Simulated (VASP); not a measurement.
# Ni (Fm-3m) in VASP: notebook

The runs below take Ni through single point, relaxation of cell and atoms, with PBE.

Program: VASP 6.6.1. These are calculated values, not measurements. Logs are shortened: lines on timing, memory, paths and dates and some standing lists are left out, and cuts for length are marked.

### 1 The cell of the first run

The structure is cubic, space group Fm-3m (No. 225). The conventional cell has a = 3.536 Å, b = 3.536 Å, c = 3.536 Å, α = 90.00°, β = 90.00°, γ = 90.00°. Ni (site symmetry m-3m) has 12 Ni at 2.50 Å within 3.3 Å.

### 2 Single point, PBE, collinear spin, ferromagnetic start

File INCAR:

```
SYSTEM = Ni
PREC = Accurate
ENCUT = 520
EDIFF = 1E-6
ISMEAR = 0
SIGMA = 0.1
LREAL = .False.
LASPH = .True.
NELM = 150
ALGO = Normal
ISIF = 2
LWAVE = .False.
LCHARG = .False.
ISPIN = 2
MAGMOM = 2
LORBIT = 11
LMAXMIX = 4
GGA = PE
NBANDS = 15
```

File KPOINTS:

```
regular mesh
0
Gamma
  8 8 8
  0 0 0
```

File POSCAR:

```
Ni
1.0
    0.0000000000      1.7679500000      1.7679500000
    1.7679500000      0.0000000000      1.7679500000
    1.7679500000      1.7679500000      0.0000000000
Ni
1
Direct
    0.0000000000      0.0000000000      0.0000000000
```

Potentials or basis: VASP PAW PBE potentials, release 64 (Ni).

Launch:

```sh
$ cat potpaw_PBE.64/Ni/POTCAR > POTCAR
$ mpirun -np 1 vasp_std > vasp.out
```

OUTCAR:

```text
SYSTEM = Ni
   PREC = Accurate
   ENCUT = 520
   EDIFF = 1E-6
   ISMEAR = 0
   LREAL = .False.
   LASPH = .True.
   NELM = 150
   ISIF = 2
   ISPIN = 2
   LORBIT = 11
   GGA = PE

 ion  position               nearest neighbor table
   1  0.000  0.000  0.000-

  LATTYP: Found a face centered cubic cell.
 ALAT       =     3.5359000000

  Lattice vectors:

 A1 = (   0.0000000000,   1.7679500000,   1.7679500000)
 A2 = (   1.7679500000,   0.0000000000,   1.7679500000)
 A3 = (   1.7679500000,   1.7679500000,   0.0000000000)

Analysis of symmetry for initial positions (statically):
=====================================================================
 Subroutine PRICEL returns:
 Original cell was already a primitive cell.

 Routine SETGRP: Setting up the symmetry group for a
 face centered cubic supercell.

 Subroutine GETGRP returns: Found 48 space group operations
 (whereof 48 operations were pure point group operations)
 out of a pool of 48 trial point group operations.

The static configuration has the point symmetry O_h .

Analysis of symmetry for dynamics (positions and initial velocities):
=====================================================================
 Subroutine PRICEL returns:
 Original cell was already a primitive cell.

 Routine SETGRP: Setting up the symmetry group for a
 face centered cubic supercell.

 Subroutine GETGRP returns: Found 48 space group operations
 (whereof 48 operations were pure point group operations)
 out of a pool of 48 trial point group operations.

The dynamic configuration has the point symmetry O_h .

Analysis of structural, dynamic, and magnetic symmetry:
=====================================================================
 Subroutine PRICEL returns:
 Original cell was already a primitive cell.

 Routine SETGRP: Setting up the symmetry group for a
 face centered cubic supercell.

 Subroutine GETGRP returns: Found 48 space group operations
 (whereof 48 operations were pure point group operations)
 out of a pool of 48 trial point group operations.

The overall configuration has the point symmetry O_h .

 Subroutine INISYM returns: Found 48 space group operations
 (whereof 48 operations are pure point group operations),
 and found     1 'primitive' translations

----------------------------------------------------------------------------------------

                                     Primitive cell

  volume of cell :      11.0520

  direct lattice vectors                    reciprocal lattice vectors
     0.000000000  1.767950000  1.767950000    -0.282813428  0.282813428  0.282813428
     1.767950000  0.000000000  1.767950000     0.282813428 -0.282813428  0.282813428
[... 117 lines left out ...]
  volume of cell :       11.05
 maximum number of plane-waves:       307
   NGX =  9   NGY =  9   NGZ =  9

 number of electron      10.0000010 magnetization       0.6972819

 Free energy of the ion-electron system (eV)
  ---------------------------------------------------
  ext. energy  EPLUGINS =         0.00000000
  ---------------------------------------------------
  free energy    TOTEN  =        -5.47309102 eV

  energy without entropy =       -5.46308915  energy(sigma->0) =       -5.46809009

 E-fermi :   9.1505     XC(G=0): -13.1662

 val. band max:        9.1150067617   @ k =   0.3750   0.3750   0.0000
 cond. band min:       9.1537662942   @ k =   0.5000   0.3750   0.1250
 fundamental gap:      0.0387595324
 Fermi energy:         9.1505002303

 spin component 1

 k-point     1 :       0.0000    0.0000    0.0000
  band No.  band energies     occupation
      1       0.2463      1.00000
      2       6.7027      1.00000
      3       6.7027      1.00000
      4       6.7027      1.00000
      5       7.8516      1.00000
      6       7.8516      1.00000
      7      32.7418      0.00000
      8      36.4754      0.00000
      9      36.4754      0.00000
     10      36.4754      0.00000
     11      39.3524      0.00000
     12      39.3524      0.00000
     13      39.3524      0.00000
     14      42.3776      0.00000
[... 403 lines left out ...]
      4       7.3330      1.00000
      5       8.3974      1.00000
      6      12.4427      0.00000
      7      15.0993      0.00000
      8      24.9774      0.00000
      9      25.8117      0.00000
     10      34.6285      0.00000
     11      38.7271      0.00000
     12      46.0638      0.00000
     13      48.3951      0.00000
     14      49.0879      0.00000
     15      50.5578      0.00000

 [... further k-points ...]

 spin component 2

 k-point     1 :       0.0000    0.0000    0.0000
  band No.  band energies     occupation
      1       0.2253      1.00000
      2       7.5246      1.00000
      3       7.5246      1.00000
      4       7.5246      1.00000
      5       8.5062      1.00000
      6       8.5062      1.00000
      7      32.5857      0.00000
      8      36.4732      0.00000
      9      36.4732      0.00000
     10      36.4732      0.00000
     11      39.4781      0.00000
     12      39.4781      0.00000
     13      39.4781      0.00000
     14      42.2520      0.00000
[... 403 lines left out ...]
      4       8.0094      1.00000
      5       9.2536      0.07241
      6      12.7292      0.00000
      7      15.4760      0.00000
      8      25.0640      0.00000
      9      25.9382      0.00000
     10      34.6430      0.00000
     11      38.7801      0.00000
     12      46.0387      0.00000
     13      48.4726      0.00000
     14      49.2092      0.00000
     15      50.8328      0.00000

 [... further k-points ...]
[... 5 lines left out ...]
  --------------------------------------------------------------------------------------
  -------------------------------------------------------------------------------------
  Total       -0.1702614     -0.1702614     -0.1702614     -0.0000000     -0.0000000      0.0000000
  in kB      -24.6823758    -24.6823758    -24.6823758     -0.0000000     -0.0000000      0.0000000
  external PRESSURE =     -24.6823758 kB  Pullay stress =       0.0000000 kB

 VOLUME and BASIS-vectors are now :
 -----------------------------------------------------------------------------
  energy-cutoff  :      520.00
  volume of cell :       11.05
      direct lattice vectors                 reciprocal lattice vectors
     0.000000000  1.767950000  1.767950000    -0.282813428  0.282813428  0.282813428
     1.767950000  0.000000000  1.767950000     0.282813428 -0.282813428  0.282813428
     1.767950000  1.767950000  0.000000000     0.282813428  0.282813428 -0.282813428

 POSITION                                       TOTAL-FORCE (eV/Angst)
 -----------------------------------------------------------------------------------
      0.00000      0.00000      0.00000         0.000000      0.000000      0.000000
 -----------------------------------------------------------------------------------
    total drift:                                0.000000      0.000000      0.000000

  FREE ENERGIE OF THE ION-ELECTRON SYSTEM (eV)
  ---------------------------------------------------
  free  energy   TOTEN  =        -5.4730910199 eV

  energy  without entropy=       -5.4630891532  energy(sigma->0) =       -5.46809009

 total charge

# of ion       s       p       d       tot
------------------------------------------
    1        0.492   0.489   8.299   9.280

 magnetization (x)

# of ion       s       p       d       tot
------------------------------------------
    1       -0.004  -0.022   0.737   0.711
```

OSZICAR:

```text
N       E                     dE             d eps       ncg     rms          rms(c)
DAV:   1     0.339232425642E+02    0.33923E+02   -0.44346E+03  1844   0.910E+02
DAV:   2    -0.489101719644E+01   -0.38814E+02   -0.35875E+02  2041   0.163E+02
DAV:   3    -0.630068227312E+01   -0.14097E+01   -0.13939E+01  2034   0.310E+01
DAV:   4    -0.630884205561E+01   -0.81598E-02   -0.81571E-02  2210   0.221E+00
DAV:   5    -0.630895170404E+01   -0.10965E-03   -0.10965E-03  2060   0.231E-01    0.109E+01
DAV:   6    -0.586549800189E+01    0.44345E+00   -0.13072E+01  2482   0.421E+01    0.659E+00
DAV:   7    -0.548875739652E+01    0.37674E+00   -0.26077E+00  2293   0.162E+01    0.177E+00
DAV:   8    -0.547724568404E+01    0.11512E-01   -0.23213E-02  2051   0.924E-01    0.101E+00
DAV:   9    -0.547425528596E+01    0.29904E-02   -0.14827E-03  2697   0.240E-01    0.362E-01
DAV:  10    -0.547308709021E+01    0.11682E-02   -0.20254E-03  2510   0.278E-01    0.415E-02
DAV:  11    -0.547309172965E+01   -0.46394E-05   -0.16062E-05  1993   0.356E-02    0.244E-02
DAV:  12    -0.547309101988E+01    0.70977E-06   -0.42773E-06  2117   0.118E-02
   1 F= -.54730910E+01 E0= -.54680901E+01  d E =-.100019E-01  mag=     0.6992
```

stdout:

```text
POSCAR found type information on POSCAR Ni
 POSCAR found :  1 types and       1 ions
 scaLAPACK will be used
 LDA part: xc-table for (Slater+PW92), standard interpolation
 POSCAR, INCAR and KPOINTS ok, starting setup
 FFT: planning ... GRIDC
 FFT: planning ... GRID_SOFT
 FFT: planning ... GRID
 WAVECAR not read
 entering main loop
```

Run time: 5.4 s. Hardware: 1 thread of Intel Xeon 6975P-C (Granite Rapids), shared host; peak memory 0.13 GiB.

What came out:

```
Free energy                                           : -5.4731 eV
Pressure                                              : -2.5 GPa
Net moment                                            : 0.70 μB per cell
Site moments                                          : Ni +0.71 μB
Valence electrons inside the program's atomic spheres : Ni 9.28
```

Levels at points of the mesh, in eV from the Fermi level:
Spin up:
```csv
k point,band 1,band 2,band 3,band 4,band 5,band 6,band 7,band 8,band 9,band 10
"(0.00, 0.00, 0.00)",-8.90,-2.45,-2.45,-2.45,-1.30,-1.30,23.59,27.32,27.32,27.32
"(0.50, 0.00, 0.00)",-4.78,-2.43,-2.43,-0.67,-0.67,-0.26,5.52,22.09,24.39,24.39
"(0.50, 0.50, 0.00)",-4.59,-4.16,-0.61,-0.54,-0.54,2.43,9.06,14.67,14.67,19.51
```
Spin down:
| k point | band 1 | band 2 | band 3 | band 4 | band 5 | band 6 | band 7 | band 8 |
| --- | --- | --- | --- | --- | --- | --- | --- | --- |
| (0.00, 0.00, 0.00) | -8.93 | -1.63 | -1.63 | -1.63 | -0.64 | -0.64 | 23.44 | 27.32 |
| (0.50, 0.00, 0.00) | -4.30 | -1.74 | -1.74 | -0.32 | 0.16 | 0.16 | 5.99 | 21.95 |
| (0.50, 0.50, 0.00) | -4.20 | -3.48 | 0.07 | 0.40 | 0.40 | 2.41 | 9.33 | 14.70 |

Caveat: the k points lie up to 0.38 Å⁻¹ apart.

### 3 Relaxation of cell and atoms, PBE

This run uses another cell than the first one, of 10.84 Å³/atom, 0.981 times its volume.

File INCAR:

```
ALGO     = Fast           # electronic algorithm
EDIFF    = 1E-7           # SCF threshold, eV
EDIFFG   = -0.01          # ionic threshold
ENCUT    = 600            # plane-wave cutoff, eV
GGA      = PE             # functional
IBRION   = 2              # ionic algorithm
ISIF     = 3              # what is computed and relaxed
ISMEAR   = 0              # smearing method
LASPH    = T              # aspherical terms in the spheres
LCHARG   = F              # write CHGCAR
LREAL    = F              # projectors in reciprocal space
LWAVE    = F              # write WAVECAR
NELM     = 60             # most SCF steps
NSW      = 100            # ionic steps
PREC     = Accurate       # precision mode
SIGMA    = 0.1            # smearing width, eV
```

File KPOINTS:

```
k-points
0
Gamma
  26 26 26
```

File POSCAR:

```
Ni
1.0
    0.0000000000      1.7567135992      1.7567135992
    1.7567135992      0.0000000000      1.7567135992
    1.7567135992      1.7567135992      0.0000000000
Ni
1
Direct
    0.5000000000      0.5000000000      0.5000000000
```

Potentials or basis: VASP PAW PBE potentials, release 64 (Ni).

Launch:

```sh
$ cat potpaw_PBE.64/Ni/POTCAR > POTCAR
$ mpirun -np 1 vasp_std > vasp.out
```

OUTCAR:

```text
EDIFF = 1E-7
   EDIFFG = -0.01
   ENCUT = 600
   GGA = PE
   IBRION = 2
   ISIF = 3
   ISMEAR = 0
   LASPH = T
   LREAL = F
   NELM = 60
   NSW = 100
   PREC = Accurate

 ion  position               nearest neighbor table
   1  0.500  0.500  0.500-

  LATTYP: Found a face centered cubic cell.
 ALAT       =     3.5134271984

  Lattice vectors:

 A1 = (   0.0000000000,   1.7567135992,   1.7567135992)
 A2 = (   1.7567135992,   0.0000000000,   1.7567135992)
 A3 = (   1.7567135992,   1.7567135992,   0.0000000000)

Analysis of symmetry for initial positions (statically):
=====================================================================
 Subroutine PRICEL returns:
 Original cell was already a primitive cell.

 Routine SETGRP: Setting up the symmetry group for a
 face centered cubic supercell.

[... 245 lines left out ...]

 E-fermi :   9.2660     XC(G=0): -13.2867

 val. band max:        9.2652376176   @ k =   0.4615   0.1154   0.0000
 cond. band min:       9.2662205845   @ k =   0.4231   0.2692   0.0000
 fundamental gap:      0.0009829670
 Fermi energy:         9.2660318121

 k-point     1 :       0.0000    0.0000    0.0000
  band No.  band energies     occupation
      1       0.3892      2.00000
      2       7.4062      2.00000
      3       7.4062      2.00000
      4       7.4062      2.00000
      5       8.5126      2.00000
      6       8.5126      2.00000
      7      33.1456      0.00000
      8      37.1234      0.00000
      9      37.1234      0.00000
[... 265 lines left out ...]
 k-point    24 :       0.3846    0.0385    0.0000
  band No.  band energies     occupation
      1       4.3881      2.00000
      2       7.4237      2.00000
      3       7.4828      2.00000
      4       7.5572      2.00000
      5       9.0664      1.99524
      6       9.0909      1.98675
      7      18.5421      0.00000
      8      31.8865      0.00000
      9      33.2740      0.00000

 [... further k-points ...]
[... 5 lines left out ...]
  --------------------------------------------------------------------------------------
  -------------------------------------------------------------------------------------
  Total       -0.0003966     -0.0003966     -0.0003966      0.0000000      0.0000000     -0.0000000
  in kB       -0.0587266     -0.0587266     -0.0587266      0.0000000      0.0000000     -0.0000000
  external PRESSURE =      -0.0587266 kB  Pullay stress =       0.0000000 kB
[... 16 lines left out ...]
  FREE ENERGIE OF THE ION-ELECTRON SYSTEM (eV)
  ---------------------------------------------------
  free  energy   TOTEN  =        -5.4223804757 eV

  energy  without entropy=       -5.4034236315  energy(sigma->0) =       -5.41290205

 reached required accuracy - stopping structural energy minimisation
```

OSZICAR:

```text
N       E                     dE             d eps       ncg     rms          rms(c)
DAV:   1     0.226327810217E+02    0.22633E+02   -0.59049E+03  9271   0.177E+03
[... 25 lines left out ...]
DAV:   1    -0.542306614888E+01   -0.71220E-03   -0.11035E-02 10190   0.179E+00    0.222E-01
RMM:   2    -0.542262211169E+01    0.44404E-03   -0.26527E-03  9198   0.893E-01    0.126E-01
RMM:   3    -0.542239655388E+01    0.22556E-03   -0.46557E-04  9198   0.415E-01    0.380E-02
RMM:   4    -0.542238288714E+01    0.13667E-04   -0.93482E-06  9249   0.373E-02    0.151E-02
RMM:   5    -0.542238002715E+01    0.28600E-05   -0.49971E-06  9377   0.409E-02    0.466E-03
RMM:   6    -0.542238051419E+01   -0.48704E-06   -0.87578E-07  9134   0.157E-02    0.141E-03
RMM:   7    -0.542238047568E+01    0.38513E-07   -0.14694E-07  6536   0.479E-03
   3 F= -.54223805E+01 E0= -.54129021E+01  d E =-.307611E-04
```

Wall time 74 s (1 thread of Intel Xeon Platinum 8375C at 2.90GHz (Ice Lake), shared host); peak memory 0.19 GiB.

Results:

```
Free energy                            : -5.4224 eV
Relaxed volume                         : 10.82 Å³/atom
Relaxed cell                           : a = 2.483 Å, b = 2.483 Å, c = 2.483 Å, α = 60.00°, β = 60.00°, γ = 60.00°
Space group after relaxing (to 0.05 Å) : Fm-3m (No. 225)
Energy gained by relaxing              : 0.0 meV/atom
Ionic steps                            : 3
Pressure after relaxing                : 0.0 GPa
Band gap on the k mesh                 : zero (band 5 reaches 9.44 eV, above the bottom of band 6 at 8.47 eV)
```

Final structure:
```
Ni
1.0
     0.00000    1.75542    1.75542
     1.75542    0.00000    1.75542
     1.75542    1.75542    0.00000
Ni
1
Direct
  0.50000 0.50000 0.50000
```

Levels at points of the mesh, in eV from the Fermi level:
| k point | band 2 | band 3 | band 4 | band 5 | band 6 | band 7 | band 8 | band 9 |
| --- | --- | --- | --- | --- | --- | --- | --- | --- |
| (0.00, 0.00, 0.00) | -1.86 | -1.86 | -1.86 | -0.75 | -0.75 | 23.88 | 27.86 | 27.86 |
| (0.50, 0.00, 0.00) | -1.91 | -1.91 | -0.14 | -0.01 | -0.01 | 6.11 | 22.37 | 25.01 |
| (0.50, 0.50, 0.00) | -3.71 | -0.03 | 0.17 | 0.17 | 2.62 | 9.59 | 15.07 | 15.07 |

Caveat: the run has no spin polarisation. Spin polarisation is off, so any magnetic state and its effect on volume and gap are missing.
